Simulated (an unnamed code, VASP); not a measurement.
**Two plane-wave programs on SiC**

The input POSCAR:

```
SiC
1.0
    3.0756941497      0.0000000000      0.0000000000
   -1.5378470748      2.6636292679      0.0000000000
    0.0000000000      0.0000000000     10.0706464800
Si C
4 4
Direct
    0.6666666700      0.3333333300      0.9378419800
    0.3333333300      0.6666666700      0.4378419800
    0.0000000000      0.0000000000      0.6878943800
    0.0000000000      0.0000000000      0.1878943800
    0.6666666700      0.3333333300      0.7498025900
    0.3333333300      0.6666666700      0.2498025900
    0.0000000000      0.0000000000      0.5004600500
    0.0000000000      0.0000000000      0.0004600500
```

The input INCAR.step1:

```
  PREC = Accurate
  ENCUT = 660
  ISMEAR = 0
  SIGMA = 0.1
  LREAL = F
  LASPH = T
  NELM = 120
  NBANDS = 26
  GGA = PE
  ALGO = Normal
  EDIFF = 1E-5
  LWAVE = T
  LCHARG = F
  GGA_COMPAT = F
```

INCAR.step2

```
  PREC = Accurate
  ENCUT = 660
  EDIFF = 1E-6
  ISMEAR = 0
  SIGMA = 0.1
  LREAL = F
  LASPH = T
  NELM = 120
  ALGO = Normal
  ISIF = 2
  LWAVE = F
  LCHARG = F
  METAGGA = R2SCAN
  LMIXTAU = T
  NBANDS = 26
  ISTART = 1
  GGA_COMPAT = F
```

Contents of KPOINTS:

```
Automatic mesh
0
Gamma
  6 6 2
```

Input for the unnamed code:

```yaml
crystal:
  lattice:
    - [3.0756941497, 0.0, 0.0]
    - [-1.5378470748, 2.6636292679, 0.0]
    - [0.0, 0.0, 10.07064648]
  atoms:
    - { symbol: Si, position: [0.66666667, 0.33333333, 0.93784198] }
    - { symbol: Si, position: [0.33333333, 0.66666667, 0.43784198] }
    - { symbol: Si, position: [0.0, 0.0, 0.68789438] }
    - { symbol: Si, position: [0.0, 0.0, 0.18789438] }
    - { symbol: C, position: [0.66666667, 0.33333333, 0.74980259] }
    - { symbol: C, position: [0.33333333, 0.66666667, 0.24980259] }
    - { symbol: C, position: [0.0, 0.0, 0.50046005] }
    - { symbol: C, position: [0.0, 0.0, 0.00046005] }
basis:
  ecutwfc: 500
kpoints:
  mp_grid: { grid: [6, 6, 2] }
hamiltonian:
  xc: r2scan
  pseudopotentials: { kind: paw }
scf:
  occupations: { method: gaussian, width: 0.1 }
output:
  forces: true
  stress: true
  eigenvalues: true
```

Alike in both runs: task single point; functional r2SCAN; k mesh 6 × 6 × 2; occupations gaussian, width 0.1 eV; no spin polarisation.

```csv
,VASP,unnamed code
version,VASP 6.6.1,unnamed code
potentials or method,"VASP PAW PBE potentials, release 64 (Si, C)","scalar-relativistic, plane waves, PAW"
plane-wave cutoff (eV),660,500
valence electrons in the cell,32,32
```

```tsv
	VASP	unnamed code	unnamed code less VASP
gap on the k mesh at the Fermi level (eV)	2.61	2.60	-0.013
least direct gap on the mesh (eV)	3.79	3.78	-0.015
pressure (GPa)	0.0	0.4	+0.40
traceless stress, the component that is largest in VASP (GPa)	-0.10	-0.10	-0.008
```

VASP's potentials were made for PBE, not for r2SCAN.

How long it took:

|  | unnamed code | VASP |
| --- | --- | --- |
| wall time | 1 s | not given |
| run on | 4 threads | 1 core |
| processor | Intel Xeon 6975P-C (Granite Rapids) | virtual AMD Turin |
| launch command | `dft run input.yaml --threads 4 --pin off --max-ram 10240MiB --backend cpu --events-out ev --progress --plain --runs-dir out` | `mpirun -np 1 vasp_std > vasp.out` |

Each run was timed once on a shared host, so it is rough. A time includes anything else that the run computed. The unnamed code was a development build. These times show the scale of the cost.
